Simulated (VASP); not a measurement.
# WS2 in VASP: single point with PBEsol+D4

Aim: the single point of WS2 with PBEsol+D4.

All numbers are computed with VASP 6.6.1; they aren't measurements. Logs are shortened: lines on timing, memory, paths and dates and some standing lists are left out, and cuts for length are marked.

## Step 1: The cell of the first run

The cell holds a slab with vacuum, 3 atoms: a = 3.196 Å, b = 3.196 Å, c = 21.340 Å, α = 90.00°, β = 90.00°, γ = 120.00°.

## Step 2: Single point, PBEsol+D4

INCAR reads:

```
SYSTEM = WS2
  PREC = Accurate
  ENCUT = 400
  EDIFF = 1E-6
  ISMEAR = 0
  SIGMA = 0.04
  LREAL = .False.
  LASPH = .True.
  NELM = 120
  ALGO = Normal
  ISIF = 2
  LWAVE = .False.
  LCHARG = .False.
  LDIPOL = .True.
  IDIPOL = 3
  DIPOL = 0.5 0.5 0.427
  GGA = PS
  IVDW = 13
  NBANDS = 20
  GGA_COMPAT = .False.
  NELMDL = -8
```

KPOINTS reads:

```
regular mesh
0
Gamma
  12 12 1
  0 0 0
```

POSCAR reads:

```
WS2
1.0
    3.1955476002      0.0000000000      0.0000000000
   -1.5977738001      2.7674254008      0.0000000000
    0.0000000000      0.0000000000     21.3400000000
S W
2 1
Direct
    0.6666666667      0.3333333333      0.3544048683
    0.6666666667      0.3333333333      0.4993933324
    0.3333333333      0.6666666667      0.4269053706
```

Potentials or basis: VASP PAW PBE potentials, release 64 (S, W_sv).

The run is started by

```console
cat potpaw_PBE.64/S/POTCAR potpaw_PBE.64/W_sv/POTCAR > POTCAR
mpirun -np 1 vasp_std > vasp.out
```

OUTCAR:

```text
SYSTEM = WS2
   PREC = Accurate
   ENCUT = 400
   EDIFF = 1E-6
   ISMEAR = 0
   LREAL = .False.
   LASPH = .True.
   NELM = 120
   ISIF = 2
   GGA = PS
   IVDW = 13
   NELMDL = -8

 ion  position               nearest neighbor table
   1  0.667  0.333  0.354-   3 2.41   3 2.41   3 2.41
   2  0.667  0.333  0.499-   3 2.41   3 2.41   3 2.41
   3  0.333  0.667  0.427-   2 2.41   2 2.41   2 2.41   1 2.41   1 2.41   1 2.41

  LATTYP: Found a hexagonal cell.
 ALAT       =     3.1955476002
 C/A-ratio  =     6.6780416598

  Lattice vectors:

 A1 = (   3.1955476002,   0.0000000000,   0.0000000000)
 A2 = (  -1.5977738001,   2.7674254008,   0.0000000000)
 A3 = (   0.0000000000,   0.0000000000,  21.3400000000)

Analysis of symmetry for initial positions (statically):
=====================================================================
 Subroutine PRICEL returns:
 Original cell was already a primitive cell.

 Routine SETGRP: Setting up the symmetry group for a
 hexagonal supercell.

 Subroutine GETGRP returns: Found  6 space group operations
 (whereof  6 operations were pure point group operations)
 out of a pool of 24 trial point group operations.

The static configuration has the point symmetry C_3v.

Analysis of symmetry for dynamics (positions and initial velocities):
=====================================================================
 Subroutine PRICEL returns:
 Original cell was already a primitive cell.

 Routine SETGRP: Setting up the symmetry group for a
 hexagonal supercell.

 Subroutine GETGRP returns: Found  6 space group operations
 (whereof  6 operations were pure point group operations)
 out of a pool of 24 trial point group operations.

The dynamic configuration has the point symmetry C_3v.

 Subroutine INISYM returns: Found  6 space group operations
 (whereof  6 operations are pure point group operations),
 and found     1 'primitive' translations

----------------------------------------------------------------------------------------

                                     Primitive cell

  volume of cell :     188.7190

  direct lattice vectors                    reciprocal lattice vectors
     3.195547600  0.000000000  0.000000000     0.312935410  0.180673343  0.000000000
    -1.597773800  2.767425401  0.000000000     0.000000000  0.361346687  0.000000000
     0.000000000  0.000000000 21.340000000     0.000000000  0.000000000  0.046860356

  length of vectors
     3.195547600  3.195547600 21.340000000     0.361346687  0.361346687  0.046860356

  position of ions in fractional coordinates (direct lattice)
     0.666666667  0.333333333  0.354404868
     0.666666667  0.333333333  0.499393332
     0.333333333  0.666666667  0.426905371

  ion indices of the primitive-cell ions
   primitive index   ion index
                 1           1
                 2           2
                 3           3

----------------------------------------------------------------------------------------

 KPOINTS: regular mesh

Automatic generation of k-mesh.
 Grid dimensions read from file:
 generate k-points for:   12   12    1

 Generating k-lattice:

  Cartesian coordinates                     Fractional coordinates (reciprocal lattice)
     0.026077951  0.015056112  0.000000000     0.083333333 -0.000000000  0.000000000
     0.000000000  0.030112224  0.000000000     0.000000000  0.083333333  0.000000000
     0.000000000  0.000000000  0.046860356     0.000000000  0.000000000  1.000000000

  Length of vectors
     0.030112224  0.030112224  0.046860356

  Shift w.r.t. Gamma in fractional coordinates (k-lattice)
     0.000000000  0.000000000  0.000000000

 Subroutine IBZKPT returns following result:
 ===========================================

 Found     19 irreducible k-points:

 Following reciprocal coordinates:
            Coordinates               Weight
  0.000000  0.000000  0.000000      1.000000
  0.083333 -0.000000  0.000000      6.000000
  0.166667 -0.000000  0.000000      6.000000
  0.250000 -0.000000  0.000000      6.000000
  0.333333  0.000000  0.000000      6.000000
  0.416667 -0.000000  0.000000      6.000000
[... 11 lines left out ...]
  0.333333  0.250000  0.000000     12.000000
  0.333333  0.333333  0.000000      2.000000
   k-points           NKPTS =     19   k-points in BZ     NKDIM =     19   number of bands    NBANDS=     20
   number of dos      NEDOS =    301   number of ions     NIONS =      3
   total plane-waves  NPLWV =  80640
   dimension x,y,z NGX =    24 NGY =   24 NGZ =  140
   dimension x,y,z NGXF=    48 NGYF=   48 NGZF=  280
   ions per type =               2   1
   NGX,Y,Z   is equivalent  to a cutoff of  12.49, 12.49, 10.91 a.u.
   NGXF,Y,Z  is equivalent  to a cutoff of  24.97, 24.97, 21.81 a.u.
 SYSTEM =  WS2
   PREC   = accura    normal or accurate (medium, high low for compatibility)
   ISTART =      0    job   : 0-new  1-cont  2-samecut
   ICHARG =      2    charge: 1-file 2-atom 10-const
   ISPIN  =      1    spin polarized calculation?
   LNONCOLLINEAR =      F non collinear calculations
   LSORBIT =      F    spin-orbit coupling
   LASPH  =      T    aspherical Exc in radial PAW
   ENCUT  =  400.0 eV  29.40 Ry    5.42 a.u.   5.21  5.21 34.80*2*pi/ulx,y,z
   NELM   =    120;   NELMIN=  2; NELMDL= -8     # of ELM steps
   EDIFF  = 0.1E-05   stopping-criterion for ELM
   LREAL  =      F    real-space projection
   EDIFFG = 0.1E-04   stopping-criterion for IOM
   NSW    =      0    number of steps for IOM
   IBRION =     -1    ionic relax: 0-MD 1-quasi-New 2-CG
   NFREE  =      0    steps in history (QN), initial steepest desc. (CG)
   ISIF   =      2    stress and relaxation
   ISYM   =      2    0-nonsym 1-usesym 2-fastsym
   POTIM  = 0.5000    time-step for ionic-motion
   TEBEG  =    0.0;   TEEND  =   0.0 temperature during run
   PSTRESS=    0.0 pullay stress
   NELECT =      26.0000    total number of electrons
   NUPDOWN=      -1.0000    fix difference up-down
   EMIN   =  10.00;   EMAX   =-10.00  energy-range for DOS
   EFERMI =   0.00;   METHOD = LEGACY
   ISMEAR =     0;   SIGMA  =   0.04  broadening in eV -4-tet -1-fermi 0-gaus
   EFERMI_NEDOS =   21; number of points for ismear=-14 and -15
   IALGO  =     38    algorithm
   IMIX   =      4    mixing-type and parameters
     AMIX     =   0.40;   BMIX     =  1.00
     AMIX_MAG =   1.60;   BMIX_MAG =  1.00
  volume/ion in A,a.u.               =      62.91       424.51
  Fermi-wavevector in a.u.,A,eV,Ry     =   0.845527  1.597814  9.727018  0.714916
  Thomas-Fermi vector in A             =   1.960729
   LORBIT       =      0    0 simple, 1 ext, 2 COOP (PROOUT), +10 PAW based schemes
   GGA     = PS    functional components
   LHFCALC =     F    Hartree Fock is set to
   AEXX    =    0.0000 exact exchange contribution
   IVDW    =    13    specifies the selected vdW correction
   LEPSILON=     F    determine dielectric tensor
   LRPA    =     F    only Hartree local field effects (RPA)
 non-spin polarized calculation
 Gauss-broadening in eV      SIGMA  =   0.04
  energy-cutoff  :      400.00
  volume of cell :      188.72
 maximum number of plane-waves:      3459
 NGX is ok and might be reduce to    24
   NGX = 11   NGY = 11   NGZ = 69

 dipolmoment           0.000000      0.000000     -0.000073 electrons x Angstroem

 number of electron      26.0000006 magnetization

 dipolmoment           0.000000      0.000000      0.000005 electrons x Angstroem

 Free energy of the ion-electron system (eV)
  ---------------------------------------------------
  ext. energy  EPLUGINS =         0.00000000
  ---------------------------------------------------
  free energy    TOTEN  =       -25.22468510 eV

  energy without entropy =      -25.22468510  energy(sigma->0) =      -25.22468510

 E-fermi :  -1.8160     XC(G=0):  -3.6294

 val. band max:       -2.1648287033   @ k =   0.0000   0.0000   0.0000
 cond. band min:      -0.5393031628   @ k =   0.3333   0.3333   0.0000
 fundamental gap:      1.6255255405
 Fermi energy:        -1.8159978832

 k-point     1 :       0.0000    0.0000    0.0000
  band No.  band energies     occupation
      1     -76.2002      2.00000
      2     -40.4395      2.00000
      3     -40.3023      2.00000
      4     -40.3023      2.00000
      5     -16.9927      2.00000
      6     -15.2697      2.00000
[... 12 lines left out ...]
     19       3.2807      0.00000
     20       3.3355      0.00000

 k-point     2 :       0.0833   -0.0000    0.0000
  band No.  band energies     occupation
      1     -76.1991      2.00000
      2     -40.4355      2.00000
      3     -40.3245      2.00000
      4     -40.3075      2.00000
      5     -16.8784      2.00000
      6     -15.2301      2.00000
[... 12 lines left out ...]
     19       3.4165      0.00000
     20       3.6123      0.00000

 k-point     3 :       0.1667   -0.0000    0.0000
  band No.  band energies     occupation
      1     -76.1961      2.00000
      2     -40.4246      2.00000
      3     -40.3848      2.00000
      4     -40.3215      2.00000
      5     -16.5532      2.00000
      6     -15.1178      2.00000
[... 12 lines left out ...]
     19       3.8102      0.00000
     20       4.2748      0.00000

 k-point     4 :       0.2500   -0.0000    0.0000
  band No.  band energies     occupation
      1     -76.1921      2.00000
      2     -40.4662      2.00000
      3     -40.4096      2.00000
      4     -40.3407      2.00000
      5     -16.0708      2.00000
      6     -14.9533      2.00000
[... 12 lines left out ...]
     19       4.4188      0.00000
     20       4.8955      0.00000

 k-point     5 :       0.3333    0.0000    0.0000
  band No.  band energies     occupation
      1     -76.1882      2.00000
      2     -40.5464      2.00000
      3     -40.3946      2.00000
      4     -40.3598      2.00000
      5     -15.5267      2.00000
      6     -14.7728      2.00000
[... 12 lines left out ...]
     19       5.0705      0.00000
     20       5.1309      0.00000

 k-point     6 :       0.4167   -0.0000    0.0000
  band No.  band energies     occupation
      1     -76.1852      2.00000
      2     -40.6044      2.00000
      3     -40.3836      2.00000
      4     -40.3737      2.00000
      5     -15.0697      2.00000
      6     -14.6283      2.00000
[... 12 lines left out ...]
     19       5.3418      0.00000
     20       5.4855      0.00000

 k-point     7 :       0.5000   -0.0000    0.0000
  band No.  band energies     occupation
      1     -76.1842      2.00000
      2     -40.6255      2.00000
      3     -40.3796      2.00000
      4     -40.3788      2.00000
      5     -14.8847      2.00000
      6     -14.5722      2.00000
[... 12 lines left out ...]
     19       5.4343      0.00000
     20       5.7453      0.00000
[... 162 lines left out ...]
 k-point    15 :       0.3333    0.1667    0.0000
  band No.  band energies     occupation
      1     -76.1842      2.00000
      2     -40.5853      2.00000
      3     -40.4205      2.00000
      4     -40.3796      2.00000
      5     -14.9066      2.00000
      6     -14.5525      2.00000
[... 12 lines left out ...]
     19       6.0571      0.00000
     20       6.2762      0.00000

 k-point    16 :       0.4167    0.1667    0.0000
  band No.  band energies     occupation
      1     -76.1832      2.00000
      2     -40.5993      2.00000
      3     -40.4293      2.00000
      4     -40.3761      2.00000
      5     -14.7440      2.00000
      6     -14.4981      2.00000
[... 12 lines left out ...]
     19       6.4214      0.00000
     20       6.9745      0.00000

 k-point    17 :       0.2500    0.2500    0.0000
  band No.  band energies     occupation
      1     -76.1842      2.00000
      2     -40.5662      2.00000
      3     -40.4401      2.00000
      4     -40.3796      2.00000
      5     -14.9137      2.00000
      6     -14.5459      2.00000
[... 12 lines left out ...]
     19       5.8224      0.00000
     20       6.2889      0.00000

 k-point    18 :       0.3333    0.2500    0.0000
  band No.  band energies     occupation
      1     -76.1827      2.00000
      2     -40.5702      2.00000
      3     -40.4725      2.00000
      4     -40.3741      2.00000
      5     -14.6626      2.00000
      6     -14.4527      2.00000
[... 12 lines left out ...]
     19       5.5130      0.00000
     20       6.9124      0.00000

 k-point    19 :       0.3333    0.3333    0.0000
  band No.  band energies     occupation
      1     -76.1822      2.00000
      2     -40.5452      2.00000
      3     -40.5110      2.00000
      4     -40.3721      2.00000
      5     -14.5713      2.00000
      6     -14.4129      2.00000
[... 12 lines left out ...]
     19       4.8009      0.00000
     20       7.1162      0.00000

------------------------ aborting loop because EDIFF is reached ----------------------------------------

 vacuum level on the upper side and lower side of the slab       (xc-potential included)        -0.194        -0.193

  DFT-D4 for vdW energy calculation

  Edisp (eV):   -0.50616

  FORCE on cell =-STRESS in cart. coord.  units (eV):
  Direction    XX          YY          ZZ          XY          YZ          ZX
  --------------------------------------------------------------------------------------
  -------------------------------------------------------------------------------------
  Total      -1.95880    -1.95880     0.03436     0.00000     0.00000     0.00000
  in kB     -16.62971   -16.62971     0.29171     0.00000     0.00000     0.00000
  external pressure =      -10.99 kB  Pullay stress =        0.00 kB

 VOLUME and BASIS-vectors are now :
 -----------------------------------------------------------------------------
  energy-cutoff  :      400.00
  volume of cell :      188.72
      direct lattice vectors                 reciprocal lattice vectors
     3.195547600  0.000000000  0.000000000     0.312935410  0.180673343  0.000000000
    -1.597773800  2.767425401  0.000000000     0.000000000  0.361346687  0.000000000
     0.000000000  0.000000000 21.340000000     0.000000000  0.000000000  0.046860356

 POSITION                                       TOTAL-FORCE (eV/Angst)
 -----------------------------------------------------------------------------------
      1.59777      0.92248      7.56300        -0.000000     -0.000000     -0.015921
      1.59777      0.92248     10.65705         0.000000      0.000000      0.020340
     -0.00000      1.84495      9.11016        -0.000000      0.000000     -0.004418
 -----------------------------------------------------------------------------------
    total drift:                                0.000000     -0.000000     -0.000105

  FREE ENERGIE OF THE ION-ELECTRON SYSTEM (eV)
  ---------------------------------------------------
  free  energy   TOTEN  =       -25.7308462463 eV

  energy  without entropy=      -25.7308462463  energy(sigma->0) =      -25.73084625

 vacuum level on the upper side and lower side of the slab         3.337         3.337
```

It took 64 s on 1 thread of Intel Xeon 8481C, shared host; peak memory 0.27 GiB.

What came out:

```
Free energy                : -25.7308 eV
Largest force              : 0.020 eV/Å
Band gap on the k mesh     : 1.63 eV (least direct gap 1.72 eV)
Dispersion energy per atom : -0.169 eV
```

Forces on the atoms (eV/Å):
```
S    0.000  0.000 -0.016
S    0.000  0.000  0.020
W    0.000  0.000 -0.004
```

Levels at points of the mesh, in eV from the valence-band top:
```
           k point  band 9  band 10  band 11  band 12  band 13  band 14  band 15  band 16  band 17  band 18
(0.00, 0.00, 0.00)   -3.04    -2.07    -1.78    -1.78     0.00     2.80     2.80     3.04     3.04     4.90
(0.50, 0.00, 0.00)   -4.51    -3.55    -2.10    -1.40    -0.99     2.71     3.19     4.00     4.73     4.99
```

Caveat: the PAW data sets were made with another functional, which shifts forces and pressure a little; spin-orbit coupling is left out, which moves the levels of the heavy elements.
